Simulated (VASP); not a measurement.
The system is B.

```xyz
1
Lattice="0.0000 1.4324 1.4324 1.4324 0.0000 1.4324 1.4324 1.4324 0.0000" Properties=species:S:1:pos:R:3 pbc="T T T"
B     0.0000    0.0000    0.0000
```

Program: VASP 6.6.1. Alike in all runs: no spin polarisation; cell as given; k mesh 16 × 16 × 16; smearing fermi-dirac 0.08 eV.

Task: Order these runs on this cell by their pressure, lowest first.
A. level LDA; potentials or basis VASP PAW LDA potentials, release 64 (B); cutoff (eV) 500
B. level PBE; potentials or basis VASP PAW PBE potentials, release 64 (B); cutoff (eV) 520
C. level r2SCAN; potentials or basis VASP PAW PBE potentials, release 64 (B); cutoff (eV) 460

Result: A (-8.5 GPa), C (-3.3 GPa), B (0.0 GPa).

Caveats: the PAW data sets were made with another functional, which shifts forces and pressure a little (some runs).

Timing: 3 timed runs behind this took 5.4 to 25 s of wall time each, on one MPI rank of AMD EPYC 7R13 or Intel Xeon 8259CL. For example: LDA single point, 5.4 s; PBE single point, 13 s. This isn't a like-for-like benchmark. The hosts were shared, so the times are rough.
